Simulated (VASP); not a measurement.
BeZn3Te4, 8 atoms in the cell. Symmetry: P-43m, No. 215, cubic system. Conventional cell: a = 6.048 Å, b = 6.048 Å, c = 6.048 Å, α = 90.00°, β = 90.00°, γ = 90.00°. Within 3.3 Å of Be (site symmetry -43m) lie 4 Te at 2.49 Å. Zn (site symmetry -42m) has 4 Te at 2.66 Å within 3.5 Å. Te (site symmetry 3m) has 1 Be at 2.49 Å and 3 Zn at 2.66 Å within 3.3 Å. 

```yaml
Program: VASP 6.6.1
Task: single point
Functional: r2SCAN
Potentials_or_basis: VASP PAW PBE potentials, release 64 (Be, Zn, Te)
Cutoff: 660 eV
k_mesh: 6 × 6 × 6
Occupations: gaussian, width 0.02 eV
Spin: no spin polarisation
Dipole_correction: no
Further_INCAR_settings: ALGO = Normal; EDIFF = 1e-06; NBANDS = 41
```

Potentials or basis: VASP PAW PBE potentials, release 64 (Be, Zn, Te).

Launch:

```sh
$ cat potpaw_PBE.64/Be/POTCAR potpaw_PBE.64/Zn/POTCAR potpaw_PBE.64/Te/POTCAR > POTCAR
$ cp INCAR.step1 INCAR
$ mpirun -np 1 vasp_std > vasp.out
$ cp INCAR.step2 INCAR
$ mpirun -np 1 vasp_std > vasp.out
```

Hardware: 1 thread of Oxide Virtual Turin-like Processor (shared host).

Q: How long does it take, and how much memory?

A: Run time: 28 min on 1 thread of Oxide Virtual Turin-like Processor, on a shared host, peak memory 0.53 GiB. Counts: k points 20.
